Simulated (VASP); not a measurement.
# KI (Fm-3m) in VASP: single point with r2SCAN

Aim: the single point of KI with r2SCAN.

Program: VASP 6.6.1. These are calculated values, not measurements. Logs are shortened: lines on timing, memory, paths and dates and some standing lists are left out, and cuts for length are marked.

## Step 1: The cell of the first run

The structure is cubic, space group Fm-3m (No. 225). Conventional cell: a = 6.323 Å, b = 6.323 Å, c = 6.323 Å, α = 90.00°, β = 90.00°, γ = 90.00°. Within 4.2 Å of K (site symmetry m-3m) lie 6 I at 3.16 Å. Within 4.2 Å of I (site symmetry m-3m) lie 6 K at 3.16 Å.

## Step 2: Single point, r2SCAN

POSCAR

```
KI
1.0
    3.1613221865      3.1613221865      0.0000000000
   -3.1613221865      3.1613221865      0.0000000000
    0.0000000000      3.1613221865      3.1613221865
K I
1 1
Direct
    0.0000000000      0.0000000000      0.0000000000
    0.5000000000      0.5000000000      0.0000000000
```

INCAR.step1

```
PREC     = Accurate       # precision mode
ENCUT    = 520            # plane-wave cutoff, eV
ISMEAR   = 0              # smearing method
SIGMA    = 0.01           # smearing width, eV
LREAL    = False          # projectors in reciprocal space
LASPH    = True           # aspherical terms in the spheres
NELM     = 100            # most SCF steps
NBANDS   = 15             # bands
GGA      = PE             # functional
ALGO     = Normal         # electronic algorithm
EDIFF    = 1E-4           # SCF threshold, eV
LWAVE    = True           # write WAVECAR
LCHARG   = False          # write CHGCAR
```

INCAR.step2

```
PREC     = Accurate       # precision mode
ENCUT    = 520            # plane-wave cutoff, eV
EDIFF    = 1E-6           # SCF threshold, eV
ISMEAR   = 0              # smearing method
SIGMA    = 0.01           # smearing width, eV
LREAL    = False          # projectors in reciprocal space
LASPH    = True           # aspherical terms in the spheres
NELM     = 100            # most SCF steps
ALGO     = Normal         # electronic algorithm
ISIF     = 2              # what is computed and relaxed
LWAVE    = False          # write WAVECAR
LCHARG   = False          # write CHGCAR
METAGGA  = R2SCAN         # meta-GGA
LMIXTAU  = True         
NBANDS   = 15             # bands
ISTART   = 1
```

KPOINTS

```
regular mesh
0
Gamma
  6 6 6
```

Potentials or basis: VASP PAW PBE potentials, release 64 (K_sv, I).

Run with:

```console
$ cat potpaw_PBE.64/K_sv/POTCAR potpaw_PBE.64/I/POTCAR > POTCAR
$ cp INCAR.step1 INCAR
$ mpirun -np 1 vasp_std > vasp.out
$ cp INCAR.step2 INCAR
$ mpirun -np 1 vasp_std > vasp.out
```

OUTCAR:

```text
PREC = Accurate
   ENCUT = 520
   EDIFF = 1E-6
   ISMEAR = 0
   LREAL = False
   LASPH = True
   NELM = 100
   ISIF = 2
   METAGGA = R2SCAN
   ISTART = 1

 ion  position               nearest neighbor table
   1  0.000  0.000  0.000-   2 3.16   2 3.16   2 3.16   2 3.16   2 3.16   2 3.16
   2  0.500  0.500  0.000-   1 3.16   1 3.16   1 3.16   1 3.16   1 3.16   1 3.16

  LATTYP: Found a face centered cubic cell.
 ALAT       =     6.3226443730

  Lattice vectors:

 A1 = (   0.0000000000,   3.1613221865,   3.1613221865)
 A2 = (   3.1613221865,   0.0000000000,   3.1613221865)
 A3 = (   3.1613221865,   3.1613221865,   0.0000000000)

Analysis of symmetry for initial positions (statically):
=====================================================================
 Subroutine PRICEL returns:
 Original cell was already a primitive cell.

 Routine SETGRP: Setting up the symmetry group for a
 face centered cubic supercell.

 Subroutine GETGRP returns: Found 48 space group operations
 (whereof 48 operations were pure point group operations)
 out of a pool of 48 trial point group operations.

The static configuration has the point symmetry O_h .

Analysis of symmetry for dynamics (positions and initial velocities):
=====================================================================
 Subroutine PRICEL returns:
 Original cell was already a primitive cell.

 Routine SETGRP: Setting up the symmetry group for a
 face centered cubic supercell.

 Subroutine GETGRP returns: Found 48 space group operations
 (whereof 48 operations were pure point group operations)
 out of a pool of 48 trial point group operations.

The dynamic configuration has the point symmetry O_h .

 Subroutine INISYM returns: Found 48 space group operations
 (whereof 48 operations are pure point group operations),
 and found     1 'primitive' translations

----------------------------------------------------------------------------------------

                                     Primitive cell

  volume of cell :      63.1882

  direct lattice vectors                    reciprocal lattice vectors
     3.161322187  3.161322187  0.000000000     0.158161671  0.158161671 -0.158161671
    -3.161322187  3.161322187  0.000000000    -0.158161671  0.158161671 -0.158161671
     0.000000000  3.161322187  3.161322187     0.000000000  0.000000000  0.316323342

  length of vectors
     4.470784711  4.470784711  4.470784711     0.273944050  0.273944050  0.316323342

  position of ions in fractional coordinates (direct lattice)
     0.000000000  0.000000000  0.000000000
     0.500000000  0.500000000  0.000000000

  ion indices of the primitive-cell ions
   primitive index   ion index
                 1           1
                 2           2
[... 77 lines left out ...]
   EFERMI =   0.00;   METHOD = LEGACY
   ISMEAR =     0;   SIGMA  =   0.01  broadening in eV -4-tet -1-fermi 0-gaus
   EFERMI_NEDOS =   21; number of points for ismear=-14 and -15
   IALGO  =     38    algorithm
   IMIX   =      4    mixing-type and parameters
     AMIX     =   0.40;   BMIX     =  1.00
     AMIX_MAG =   1.60;   BMIX_MAG =  1.00
  volume/ion in A,a.u.               =      31.59       213.21
  Fermi-wavevector in a.u.,A,eV,Ry     =   1.035705  1.957199 14.594763  1.072685
  Thomas-Fermi vector in A             =   2.170061
   LORBIT       =      0    0 simple, 1 ext, 2 COOP (PROOUT), +10 PAW based schemes
   METAGGA = R2SCAN    functional components
   LHFCALC =     F    Hartree Fock is set to
   AEXX    =    0.0000 exact exchange contribution
   IVDW    =     0    specifies the selected vdW correction
   LEPSILON=     F    determine dielectric tensor
   LRPA    =     F    only Hartree local field effects (RPA)
 non-spin polarized calculation
 Gauss-broadening in eV      SIGMA  =   0.01
  energy-cutoff  :      520.00
  volume of cell :       63.19
 maximum number of plane-waves:      1724
 NGX is ok and might be reduce to    36

 number of electron      15.9999999 magnetization

 Free energy of the ion-electron system (eV)
  ---------------------------------------------------
  ext. energy  EPLUGINS =         0.00000000
  ---------------------------------------------------
  free energy    TOTEN  =       -33.39661343 eV

  energy without entropy =      -33.39661343  energy(sigma->0) =      -33.39661343

 E-fermi :   1.5849     XC(G=0):  -8.9883

 val. band max:        1.4624260865   @ k =   0.0000   0.0000   0.0000
 cond. band min:       5.9891402177   @ k =   0.5000   0.5000   0.0000
 fundamental gap:      4.5267141312
 Fermi energy:         1.5848569678

 k-point     1 :       0.0000    0.0000    0.0000
  band No.  band energies     occupation
      1     -27.8588      2.00000
      2     -10.6335      2.00000
      3     -10.6335      2.00000
      4     -10.6335      2.00000
      5     -10.0838      2.00000
      6       1.4624      2.00000
      7       1.4624      2.00000
      8       1.4624      2.00000
      9       7.1836      0.00000
     10       8.1013      0.00000
     11       8.1013      0.00000
     12       8.1014      0.00000
     13       9.2057      0.00000
     14       9.2058      0.00000
[... 257 lines left out ...]
      2     -10.9094      2.00000
      3     -10.7928      2.00000
      4     -10.7354      2.00000
      5      -9.4262      2.00000
      6       0.0312      2.00000
      7       0.4579      2.00000
      8       0.5140      2.00000
      9       7.1578      0.00000
     10       9.4606      0.00000
     11       9.8678      0.00000
     12      11.2856      0.00000
     13      11.8676      0.00000
     14      12.4596      0.00000
     15      13.6323      0.00000

------------------------ aborting loop because EDIFF is reached ----------------------------------------

  FORCE on cell =-STRESS in cart. coord.  units (eV):
  Direction    XX          YY          ZZ          XY          YZ          ZX
  --------------------------------------------------------------------------------------
  -------------------------------------------------------------------------------------
  Total        3.9634886      3.9634886      3.9634886      0.0000000      0.0000000     -0.0000000
  in kB      100.4967281    100.4967281    100.4967281      0.0000000      0.0000000     -0.0000000
  external PRESSURE =     100.4967281 kB  Pullay stress =       0.0000000 kB

 VOLUME and BASIS-vectors are now :
 -----------------------------------------------------------------------------
  energy-cutoff  :      520.00
  volume of cell :       63.19
      direct lattice vectors                 reciprocal lattice vectors
     3.161322187  3.161322187  0.000000000     0.158161671  0.158161671 -0.158161671
    -3.161322187  3.161322187  0.000000000    -0.158161671  0.158161671 -0.158161671
     0.000000000  3.161322187  3.161322187     0.000000000  0.000000000  0.316323342

 POSITION                                       TOTAL-FORCE (eV/Angst)
 -----------------------------------------------------------------------------------
      0.00000      0.00000      0.00000         0.000000     -0.000000      0.000000
      0.00000      3.16132      0.00000        -0.000000      0.000000      0.000000
 -----------------------------------------------------------------------------------
    total drift:                               -0.000000      0.000000     -0.000000

  FREE ENERGIE OF THE ION-ELECTRON SYSTEM (eV)
  ---------------------------------------------------
  free  energy   TOTEN  =       -33.3966134341 eV

  energy  without entropy=      -33.3966134341  energy(sigma->0) =      -33.39661343
```

OUTCAR.step1:

```text
PREC = Accurate
   ENCUT = 520
   ISMEAR = 0
   LREAL = False
   LASPH = True
[... 499 lines left out ...]
      0.00000      0.00000      0.00000        -0.000000      0.000000      0.000000
      0.00000      3.16132      0.00000         0.000000     -0.000000      0.000000
 -----------------------------------------------------------------------------------
    total drift:                               -0.000000      0.000000     -0.000000

  FREE ENERGIE OF THE ION-ELECTRON SYSTEM (eV)
  ---------------------------------------------------
  free  energy   TOTEN  =        -4.9054820525 eV

  energy  without entropy=       -4.9054820525  energy(sigma->0) =       -4.90548205
```

It took 27 s on 1 thread of Intel Xeon 8481C, shared host; peak memory 0.21 GiB.

Results:

```
Free energy            : -33.3966 eV
Pressure               : 10.0 GPa
Band gap on the k mesh : 4.53 eV (least direct gap 5.12 eV)
```

Levels at points of the mesh, in eV from the valence-band top:
| k point | band 6 | band 7 | band 8 | band 9 | band 10 | band 11 |
| --- | --- | --- | --- | --- | --- | --- |
| (0.00, 0.00, 0.00) | 0.00 | 0.00 | 0.00 | 5.72 | 6.64 | 6.64 |
| (0.50, 0.00, 0.00) | -2.31 | -0.76 | -0.76 | 6.30 | 9.01 | 9.41 |
| (0.50, 0.50, 0.00) | -1.61 | -0.59 | -0.59 | 4.53 | 7.34 | 8.97 |

Caveat: the cell stands under pressure; the PAW data sets were made with another functional, which shifts forces and pressure a little; spin-orbit coupling is left out, which moves the levels of the heavy elements.
